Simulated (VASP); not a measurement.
Wanted: the native input for a VASP 6.6.1 run.

| Quantity | Value |
| --- | --- |
| Task | single point |
| Functional | r2SCAN |
| Potentials or basis | VASP PAW PBE potentials, release 64 (Pd, Co, O) |
| Cutoff | 520 eV |
| k mesh | 10 × 10 × 10 |
| Occupations | fermi-dirac, width 0.0344 eV |
| Spin | no spin polarisation |
| Dipole correction | no |
| Further INCAR settings | ALGO = Normal; EDIFF = 1e-07; NBANDS = 24 |

The system is CoPdO2.

```
CELL_PARAMETERS angstrom
1.42038 2.46016 0.00000
-1.42038 2.46016 0.00000
0.00000 -1.64011 5.95110
ATOMIC_POSITIONS crystal
Pd 0.00000 0.00000 0.00000
Co 0.50000 0.50000 0.50000
O 0.11215 0.11215 0.33645
O 0.88785 0.88785 0.66355
```

These files were run (other wordings do the same):

POSCAR

```
CoPdO2
1.0
    1.4203760000      2.4601620000      0.0000000000
   -1.4203760000      2.4601620000      0.0000000000
    0.0000000000     -1.6401080000      5.9511030000
Pd Co O
1 1 2
Direct
    0.0000000000      0.0000000000      0.0000000000
    0.5000000000      0.5000000000      0.5000000000
    0.1121500000      0.1121500000      0.3364500000
    0.8878500000      0.8878500000      0.6635500000
```

INCAR.step1

```
ALGO = Normal
EDIFF = 1E-4
ENCUT = 520
GGA = PE
ISMEAR = -1
LASPH = True
LCHARG = False
LREAL = False
LWAVE = True
NBANDS = 24
NELM = 100
PREC = Accurate
SIGMA = 0.0344
```

INCAR.step2

```
ALGO = Normal
EDIFF = 1E-7
ENCUT = 520
ISIF = 2
ISMEAR = -1
ISTART = 1
LASPH = True
LCHARG = False
LMIXTAU = True
LREAL = False
LWAVE = False
METAGGA = R2SCAN
NBANDS = 24
NELM = 100
PREC = Accurate
SIGMA = 0.0344
```

KPOINTS

```
k-points
0
Gamma
  10 10 10
```

Potentials or basis: VASP PAW PBE potentials, release 64 (Pd, Co, O).

Run with:

```sh
$ cat potpaw_PBE.64/Pd/POTCAR potpaw_PBE.64/Co/POTCAR potpaw_PBE.64/O/POTCAR > POTCAR
$ cp INCAR.step1 INCAR
$ mpirun -np 1 vasp_std > vasp.out
$ cp INCAR.step2 INCAR
$ mpirun -np 1 vasp_std > vasp.out
```

It gave:

| Quantity | Value |
| --- | --- |
| Pressure | -3.0 GPa |
| Largest force | 0.200 eV/Å |
| Band gap on the k mesh | zero (an odd number of electrons rules out a gap without spin polarisation) |

Caveat: the PAW data sets were made with another functional, which shifts forces and pressure a little; an odd number of electrons without spin polarisation forces a metal; a magnetic or distorted state may lie lower; the run has no spin polarisation; semilocal functionals often make such compounds metallic where correlation or magnetic order opens a gap, which also shifts bond lengths.

Run time: 10 min on 1 thread of Intel Xeon 8259CL, with other jobs on the host, peak memory 0.26 GiB.
